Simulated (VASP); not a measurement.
# Fe3Ge (P6_3/mmc) in VASP: single point with LDA

Aim: the single point of Fe3Ge with LDA.

Program: VASP 6.6.1. These are calculated values, not measurements. Logs are shortened: lines on timing, memory, paths and dates and some standing lists are left out, and cuts for length are marked.

## (1) The cell of the first run

Symmetry: P6_3/mmc, No. 194, hexagonal system. The conventional cell has a = 5.169 Å, b = 5.169 Å, c = 4.222 Å, α = 90.00°, β = 90.00°, γ = 120.00°. Fe (site symmetry mm2) has 8 Fe at 2.49 to 2.68 Å and 4 Ge at 2.59 to 2.62 Å within 3.3 Å. Ge (site symmetry -6m2) has 12 Fe at 2.59 to 2.62 Å within 3.4 Å.

## (2) Single point, LDA, collinear spin, ferromagnetic start

The input, INCAR:

```
  PREC = Accurate
  ENCUT = 600
  EDIFF = 1E-6
  ISMEAR = 0
  SIGMA = 0.05
  LREAL = False
  LASPH = True
  NELM = 200
  ALGO = Normal
  ISIF = 2
  LWAVE = False
  LCHARG = False
  ISPIN = 2
  MAGMOM = 1.83 1.83 1.83 1.83 1.83 1.83 0 0
  LORBIT = 11
  LMAXMIX = 4
  GGA = CA
  NBANDS = 52
  GGA_COMPAT = False
```

The input, KPOINTS:

```
regular mesh
0
Gamma
  8 8 8
```

The input, POSCAR:

```
Fe3Ge
1.0
    5.1690000000      0.0000000000      0.0000000000
   -2.5845000000      4.4764853122      0.0000000000
    0.0000000000      0.0000000000      4.2220000000
Fe Ge
6 2
Direct
    0.8393099618      0.6786199236      0.2500000000
    0.1606900382      0.8393099618      0.7500000000
    0.3213800764      0.1606900382      0.2500000000
    0.1606900382      0.3213800764      0.7500000000
    0.8393099618      0.1606900382      0.2500000000
    0.6786199236      0.8393099618      0.7500000000
    0.3333333333      0.6666666667      0.2500000000
    0.6666666667      0.3333333333      0.7500000000
```

Potentials or basis: VASP PAW LDA potentials, release 64 (Fe, Ge_d).

The run is started by

```bash
$ cat potpaw_LDA.64/Fe/POTCAR potpaw_LDA.64/Ge_d/POTCAR > POTCAR
$ mpirun -np 1 vasp_std > vasp.out
```

OUTCAR:

```text
PREC = Accurate
   ENCUT = 600
   EDIFF = 1E-6
   ISMEAR = 0
   LREAL = False
   LASPH = True
   NELM = 200
   ISIF = 2
   ISPIN = 2
   LORBIT = 11
   GGA = CA

 ion  position               nearest neighbor table
   1  0.839  0.679  0.250-   3 2.49   5 2.49   6 2.55   6 2.55   2 2.55   2 2.55   7 2.59   7 2.59
                             8 2.62   8 2.62   5 2.68   3 2.68
   2  0.161  0.839  0.750-   6 2.49   4 2.49   1 2.55   1 2.55   3 2.55   3 2.55   8 2.59   8 2.59
                             7 2.62   7 2.62   6 2.68   4 2.68
   3  0.321  0.161  0.250-   5 2.49   1 2.49   4 2.55   4 2.55   2 2.55   2 2.55   7 2.59   7 2.59
                             8 2.62   8 2.62   5 2.68   1 2.68
   4  0.161  0.321  0.750-   2 2.49   6 2.49   3 2.55   3 2.55   5 2.55   5 2.55   8 2.59   8 2.59
                             7 2.62   7 2.62   2 2.68   6 2.68
   5  0.839  0.161  0.250-   3 2.49   1 2.49   4 2.55   4 2.55   6 2.55   6 2.55   7 2.59   7 2.59
                             8 2.62   8 2.62   3 2.68   1 2.68
   6  0.679  0.839  0.750-   2 2.49   4 2.49   1 2.55   1 2.55   5 2.55   5 2.55   8 2.59   8 2.59
                             7 2.62   7 2.62   2 2.68   4 2.68
   7  0.333  0.667  0.250-   1 2.59   3 2.59   5 2.59   5 2.59   1 2.59   3 2.59   2 2.62   2 2.62
                             6 2.62   6 2.62   4 2.62   4 2.62
   8  0.667  0.333  0.750-   4 2.59   6 2.59   2 2.59   2 2.59   4 2.59   6 2.59   5 2.62   5 2.62
                             3 2.62   3 2.62   1 2.62   1 2.62

  LATTYP: Found a hexagonal cell.
 ALAT       =     5.1690000000
 C/A-ratio  =     0.8167924163

  Lattice vectors:

 A1 = (   5.1690000000,   0.0000000000,   0.0000000000)
 A2 = (  -2.5845000000,   4.4764853122,   0.0000000000)
 A3 = (   0.0000000000,   0.0000000000,   4.2220000000)

Analysis of symmetry for initial positions (statically):
=====================================================================
 Subroutine PRICEL returns:
 Original cell was already a primitive cell.

 Routine SETGRP: Setting up the symmetry group for a
 hexagonal supercell.

 Subroutine GETGRP returns: Found 24 space group operations
 (whereof 12 operations were pure point group operations)
 out of a pool of 24 trial point group operations.

The static configuration has the point symmetry D_3d.
 The point group associated with its full space group is D_6h.

Analysis of symmetry for dynamics (positions and initial velocities):
=====================================================================
 Subroutine PRICEL returns:
 Original cell was already a primitive cell.

 Routine SETGRP: Setting up the symmetry group for a
 hexagonal supercell.

 Subroutine GETGRP returns: Found 24 space group operations
 (whereof 12 operations were pure point group operations)
 out of a pool of 24 trial point group operations.

The dynamic configuration has the point symmetry D_3d.
[... 179 lines left out ...]

 val. band max:        7.0067925090   @ k =   0.2500   0.0000   0.0000
 cond. band min:       7.0169376006   @ k =   0.2500   0.1250   0.2500
 fundamental gap:      0.0101450916
 Fermi energy:         7.0092614820

 spin component 1

 k-point     1 :       0.0000    0.0000    0.0000
  band No.  band energies     occupation
      1     -17.7454      1.00000
      2     -17.7454      1.00000
      3     -17.7429      1.00000
      4     -17.7418      1.00000
      5     -17.7418      1.00000
      6     -17.7376      1.00000
[... 1261 lines left out ...]
     49       9.6810      0.00000
     50      11.8982      0.00000

 [... further k-points ...]

 spin component 2

 k-point     1 :       0.0000    0.0000    0.0000
  band No.  band energies     occupation
      1     -17.7644      1.00000
      2     -17.7644      1.00000
      3     -17.7608      1.00000
      4     -17.7608      1.00000
      5     -17.7580      1.00000
      6     -17.7545      1.00000
[... 1261 lines left out ...]
     49      10.5264      0.00000
     50      12.5849      0.00000

 [... further k-points ...]

 [bands above 50 left out]

------------------------ aborting loop because EDIFF is reached ----------------------------------------

  FORCE on cell =-STRESS in cart. coord.  units (eV):
  Direction    XX          YY          ZZ          XY          YZ          ZX
  --------------------------------------------------------------------------------------
  -------------------------------------------------------------------------------------
  Total      -10.7742348    -10.7742348    -10.6680064     -0.0000000      0.0000000      0.0000000
  in kB     -176.6994078   -176.6994078   -174.9572431     -0.0000000      0.0000000      0.0000000
  external PRESSURE =    -176.1186863 kB  Pullay stress =       0.0000000 kB

 VOLUME and BASIS-vectors are now :
 -----------------------------------------------------------------------------
  energy-cutoff  :      600.00
  volume of cell :       97.69
      direct lattice vectors                 reciprocal lattice vectors
     5.169000000  0.000000000  0.000000000     0.193461018  0.111694771  0.000000000
    -2.584500000  4.476485312  0.000000000     0.000000000  0.223389541  0.000000000
     0.000000000  0.000000000  4.222000000     0.000000000  0.000000000  0.236854571

 POSITION                                       TOTAL-FORCE (eV/Angst)
 -----------------------------------------------------------------------------------
      2.58450      3.03783      1.05550        -0.000000      0.008311      0.000000
     -1.33859      3.75716      3.16650        -0.007197      0.004155      0.000000
      1.24591      0.71933      1.05550        -0.007197     -0.004155     -0.000000
      0.00000      1.43865      3.16650        -0.000000     -0.008311     -0.000000
      3.92309      0.71933      1.05550         0.007197     -0.004155      0.000000
      1.33859      3.75716      3.16650         0.007197      0.004155      0.000000
     -0.00000      2.98432      1.05550        -0.000000     -0.000000      0.000000
      2.58450      1.49216      3.16650        -0.000000      0.000000      0.000000
 -----------------------------------------------------------------------------------
    total drift:                               -0.000000      0.000000     -0.000000

  FREE ENERGIE OF THE ION-ELECTRON SYSTEM (eV)
  ---------------------------------------------------
  free  energy   TOTEN  =       -66.3490408736 eV

  energy  without entropy=      -66.3424426821  energy(sigma->0) =      -66.34574178

 total charge

# of ion       s       p       d       tot
------------------------------------------
    1        0.434   0.490   6.327   7.251
    2        0.434   0.490   6.327   7.251
    3        0.434   0.490   6.327   7.251
    4        0.434   0.490   6.327   7.251
    5        0.434   0.490   6.327   7.251
    6        0.434   0.490   6.327   7.251
    7        1.087   1.284  10.091  12.462
    8        1.087   1.284  10.091  12.462
--------------------------------------------------
tot          4.776   5.509  58.146  68.431

 magnetization (x)

# of ion       s       p       d       tot
------------------------------------------
    1       -0.002   0.000   2.087   2.084
    2       -0.002   0.000   2.087   2.084
    3       -0.002   0.000   2.087   2.084
    4       -0.002   0.000   2.087   2.084
    5       -0.002   0.000   2.087   2.084
    6       -0.002   0.000   2.087   2.084
    7       -0.003  -0.111   0.013  -0.101
    8       -0.003  -0.111   0.013  -0.101
--------------------------------------------------
tot         -0.020  -0.222  12.546  12.304
```

OSZICAR:

```text
N       E                     dE             d eps       ncg     rms          rms(c)
DAV:   1     0.822980326643E+03    0.82298E+03   -0.33695E+04 11464   0.344E+03
DAV:   2     0.869376801188E+02   -0.73604E+03   -0.69879E+03 10400   0.763E+02
DAV:   3    -0.613013782301E+02   -0.14824E+03   -0.13297E+03 10400   0.258E+02
DAV:   4    -0.734653076354E+02   -0.12164E+02   -0.11895E+02 12440   0.830E+01
DAV:   5    -0.737775739216E+02   -0.31227E+00   -0.31152E+00 12688   0.143E+01    0.271E+01
DAV:   6    -0.698103005479E+02    0.39673E+01   -0.89138E+01 12876   0.879E+01    0.217E+01
DAV:   7    -0.662806806231E+02    0.35296E+01   -0.17504E+01 12004   0.440E+01    0.735E+00
DAV:   8    -0.663918250585E+02   -0.11114E+00   -0.13513E+00 12720   0.628E+00    0.455E+00
DAV:   9    -0.663607012691E+02    0.31124E-01   -0.17501E-01 14140   0.338E+00    0.186E+00
DAV:  10    -0.663515608854E+02    0.91404E-02   -0.11986E-02 13376   0.945E-01    0.955E-01
DAV:  11    -0.663491293524E+02    0.24315E-02   -0.47030E-03 14388   0.613E-01    0.374E-01
DAV:  12    -0.663490451883E+02    0.84164E-04   -0.90089E-04 11748   0.282E-01    0.834E-02
DAV:  13    -0.663490393452E+02    0.58432E-05   -0.58791E-05 15068   0.735E-02    0.365E-02
DAV:  14    -0.663490408940E+02   -0.15488E-05   -0.86332E-06 11804   0.346E-02    0.205E-02
DAV:  15    -0.663490408736E+02    0.20345E-07   -0.65958E-07  6056   0.813E-03
   1 F= -.66349041E+02 E0= -.66345742E+02  d E =-.659819E-02  mag=    12.4657
```

stdout:

```text
POSCAR found type information on POSCAR FeGe
 POSCAR found :  2 types and       8 ions
 scaLAPACK will be used
 LDA part: xc-table for (Slater(with rela. corr.)+CA(PZ))
 , standard interpolation
 POSCAR, INCAR and KPOINTS ok, starting setup
 FFT: planning ... GRIDC
 FFT: planning ... GRID_SOFT
 FFT: planning ... GRID
 WAVECAR not read
 entering main loop
```

Run time: 21 min. Hardware: 1 thread of Intel Xeon 8259CL, shared host; peak memory 0.52 GiB.

Results:

| Property | Result |
| --- | --- |
| Free energy | -66.3490 eV |
| Pressure | -17.6 GPa |
| Largest force | 0.008 eV/Å |
| Net moment | 12.46 μB per cell |
| Site moments | Fe +2.08; Ge -0.10 μB |
| Valence electrons inside the program's atomic spheres | Fe 7.25; Ge 12.46 |

Forces on the atoms (eV/Å):
```
Fe   0.000  0.008  0.000
Fe  -0.007  0.004  0.000
Fe  -0.007 -0.004  0.000
Fe   0.000 -0.008  0.000
Fe   0.007 -0.004  0.000
Fe   0.007  0.004  0.000
Ge   0.000  0.000  0.000
Ge   0.000  0.000  0.000
```

Caveat: the cell stands under tension.
